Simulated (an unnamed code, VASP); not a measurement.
## Two plane-wave programs on Be2ZnO3

```
Be Zn O
1.0
     4.94611   -0.02752   -0.33323
    -2.49830    4.26906   -0.32995
    -0.37960   -0.66164    5.94006
Be Zn O
4 2 6
Direct
  0.57824 0.41941 0.97008
  0.75633 0.25088 0.46538
  0.25087 0.75633 0.96539
  0.41940 0.57824 0.47007
  0.06438 0.88954 0.38349
  0.88953 0.06438 0.88348
  0.53302 0.08728 0.96062
  0.72904 0.92855 0.51051
  0.92855 0.72904 0.01051
  0.08728 0.53302 0.46061
  0.29430 0.46904 0.95994
  0.46905 0.29430 0.45992
```

Change from the starting cell: cell x2, atoms moved at random (sigma 0.1 Å) and cell strained at random (1.5 %), then relaxed without symmetry.

Alike in both runs: functional PBE; k mesh 6 × 6 × 4; occupations gaussian, width 0.2 eV; no spin polarisation.

The unnamed code relaxed the structure, and its values are those at the end. VASP's run is a single point on that final structure, the one shown.

|  | VASP | unnamed code |
| --- | --- | --- |
| version | VASP 6.6.1 | unnamed code |
| potentials or method | VASP PAW PBE potentials, release 64 (Be, Zn, O) | scalar-relativistic, plane waves, PAW |
| plane-wave cutoff (eV) | 600 | 420 |
| valence electrons in the cell | 68 | 68 |

|  | VASP | unnamed code | unnamed code less VASP |
| --- | --- | --- | --- |
| gap on the k mesh at the Fermi level (eV) | 3.37 | 3.38 | +0.007 |
| least direct gap on the mesh (eV) | 3.53 | 3.54 | +0.006 |
| pressure (GPa) | 0.1 | 0.0 | -0.14 |
| rms of the force components (eV/Å) | 0.025 | 0.003 | -0.0224 |

Run times:

|  | unnamed code | VASP |
| --- | --- | --- |
| wall time | 5.7 min | not given |
| run on | 1 thread | 1 core |
| processor | AMD EPYC 9R45 (Zen 5) | Intel Xeon 8259CL |
| launch command | `dft run input.yaml --threads 1 --pin off --max-ram 2560MiB --backend cpu --events-out ev --progress --plain --runs-dir out` | `mpirun -np 1 vasp_std > vasp.out` |

Each run was timed once on a shared host, so it is rough. The unnamed code's time covers its whole relaxation, of 23 steps. The unnamed code was a development build. These times show the scale of the cost.
